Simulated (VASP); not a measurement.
Here is a VASP 6.6.1 calculation.

INCAR

```
  ALGO = Normal
  EDIFF = 1E-6
  ENCUT = 400
  GGA = PE
  GGA_COMPAT = F
  ISIF = 2
  ISMEAR = -1
  LASPH = T
  LCHARG = F
  LREAL = F
  LWAVE = F
  NBANDS = 106
  NELM = 120
  NELMDL = -8
  PREC = Accurate
  SIGMA = 0.05
```

Contents of KPOINTS:

```
k-points
0
Gamma
  2 1 1
```

POSCAR

```
Ca9Si18H2S
1.0
    6.6480640000      0.0000000000      0.0000000000
   -3.3240320000     15.9514070000      0.0000000000
    0.0000000000      0.0000000000     19.4555250000
Ca Si S H
9 18 1 2
Direct
    0.0000000000      0.0000000000      0.0513992812
    0.5024097398      0.6714893551      0.0840429647
    0.0048276469      0.3429854182      0.1166815082
    0.5220948203      0.0189889205      0.1593788911
    0.0090478462      0.6849364448      0.1734879938
    0.5097363151      0.3563322032      0.2048929546
    0.0323145064      0.0199543526      0.2624704294
    0.5194233918      0.7013049068      0.2883037081
    0.0161235338      0.3783929530      0.3136949530
    0.6295375410      0.2098372890      0.1394770894
    0.9183696986      0.1435547347      0.1336278512
    0.5994074529      0.8654847814      0.0647630943
    0.9030003886      0.8060104040      0.0706740116
    0.1018222255      0.5369745753      0.0974067778
    0.4054151612      0.4775001979      0.1033176951
    0.1057304892      0.2216293522      0.2247998962
    0.4014875370      0.1548766200      0.2304846567
    0.1174151241      0.8867493632      0.1572098414
    0.4070897065      0.8210686368      0.1657318422
    0.6148326948      0.5539197890      0.1922949908
    0.9097259342      0.4910350541      0.1982881469
    0.6714116627      0.2434957618      0.2883139879
    0.9020160053      0.1694207915      0.3223403121
    0.6311226395      0.8943787843      0.2496360288
    0.8880581886      0.8221845258      0.2426148870
    0.1430385260      0.5727770597      0.2737731313
    0.3945884347      0.4956177220      0.2806709148
    0.6246011868      0.7869023717      0.4566774734
    0.5589786632      0.8423582948      0.4150954549
    0.4448752136      0.7658948204      0.4900767263
```

Potentials or basis: VASP PAW PBE potentials, release 64 (Ca_sv, Si, S, H).

Launch:

```console
$ cat potpaw_PBE.64/Ca_sv/POTCAR potpaw_PBE.64/Si/POTCAR potpaw_PBE.64/S/POTCAR potpaw_PBE.64/H/POTCAR > POTCAR
$ mpirun -np 1 vasp_std > vasp.out
```

Predict the largest force.

0.869 eV/Å.

Predict the band gap on the k mesh.

0.06 eV.

Forces in eV/Å, atoms in the order of the input:
```
Ca  -0.289 -0.282  0.170
Ca   0.015  0.054 -0.065
Ca  -0.008  0.004 -0.138
Ca   0.182 -0.298 -0.240
Ca   0.085  0.009 -0.085
Ca  -0.074  0.066 -0.049
Ca  -0.187  0.009 -0.137
Ca   0.072  0.000 -0.116
Ca   0.072  0.022 -0.203
Si   0.074 -0.060  0.118
Si   0.054  0.022 -0.202
Si   0.361  0.346  0.003
Si  -0.428  0.232  0.091
Si   0.534 -0.002 -0.054
Si  -0.467  0.091  0.040
Si  -0.287 -0.106  0.253
Si   0.057  0.138  0.096
Si   0.029 -0.155  0.003
Si   0.117  0.103  0.039
Si  -0.036 -0.033 -0.054
Si  -0.027  0.018  0.020
Si  -0.459  0.177 -0.416
Si   0.726 -0.317  0.358
Si  -0.498  0.075  0.304
Si   0.410 -0.063  0.143
Si  -0.321  0.027  0.181
Si   0.328 -0.028  0.211
S    0.350 -0.206 -0.253
H   -0.122  0.184 -0.080
H   -0.262 -0.031  0.061
```

Caveat: the k points lie up to 0.48 Å⁻¹ apart; there is no dipole correction, which matters where the two faces differ; semilocal functionals underestimate gaps, and a narrow one can read as zero.

Run time: the PBE single point behind this (30 atoms in its input) took 42 min of wall time on one MPI rank of Intel Xeon 8259CL. The host was shared with other jobs.
